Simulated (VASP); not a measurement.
Wanted: the native input for a VASP 6.6.1 run.

- Task: single point
- Functional: LDA
- Potentials or basis: VASP PAW LDA potentials, release 64 (La, Rh_pv, C)
- Cutoff: 600 eV
- k mesh: 6 × 6 × 6
- Occupations: methfessel-paxton, width 0.1 eV
- Spin: no spin polarisation
- Dipole correction: no
- Further INCAR settings: ALGO = Normal; EDIFF = 1e-06; NBANDS = 38

The structure of LaRh3C lies in POSCAR:

```
LaRh3C
1.0
    4.2669450000      0.0000000000      0.0000000000
    0.0000000000      4.1315051495      0.0000000000
    0.0000000000      0.0000000000      4.1315051495
La Rh C
1 3 1
Direct
    0.5000000000      0.5000000000      0.5000000000
    0.5000000000      0.0000000000      0.0000000000
    0.0000000000      0.5000000000      0.0000000000
    0.0000000000      0.0000000000      0.5000000000
    0.0000000000      0.0000000000      0.0000000000
```

One way to write it, as run:

INCAR

```
ALGO     = Normal         # electronic algorithm
EDIFF    = 1E-6           # SCF threshold, eV
ENCUT    = 600            # plane-wave cutoff, eV
GGA_COMPAT= False        
ISIF     = 2              # what is computed and relaxed
ISMEAR   = 1              # smearing method
LASPH    = True           # aspherical terms in the spheres
LCHARG   = False          # write CHGCAR
LMAXMIX  = 6              # l up to which the mixer works
LREAL    = False          # projectors in reciprocal space
LWAVE    = False          # write WAVECAR
NBANDS   = 38             # bands
NELM     = 200            # most SCF steps
PREC     = Accurate       # precision mode
SIGMA    = 0.1            # smearing width, eV
```

KPOINTS

```
k-points
0
Gamma
  6 6 6
```

Potentials or basis: VASP PAW LDA potentials, release 64 (La, Rh_pv, C).

Command:

```sh
$ cat potpaw_LDA.64/La/POTCAR potpaw_LDA.64/Rh_pv/POTCAR potpaw_LDA.64/C/POTCAR > POTCAR
$ mpirun -np 1 vasp_std > vasp.out
```

It gave:

```
Pressure               : -1.0 GPa
Band gap on the k mesh : zero (bands 30 and 31 overlap by 1.56 eV)
```

Caveat: spin-orbit coupling is left out, which moves the levels of the heavy elements.

It took 2.8 min on 1 thread of Intel(R) Xeon(R) Processor (Emerald Rapids), with other jobs on the host, peak memory 0.27 GiB.
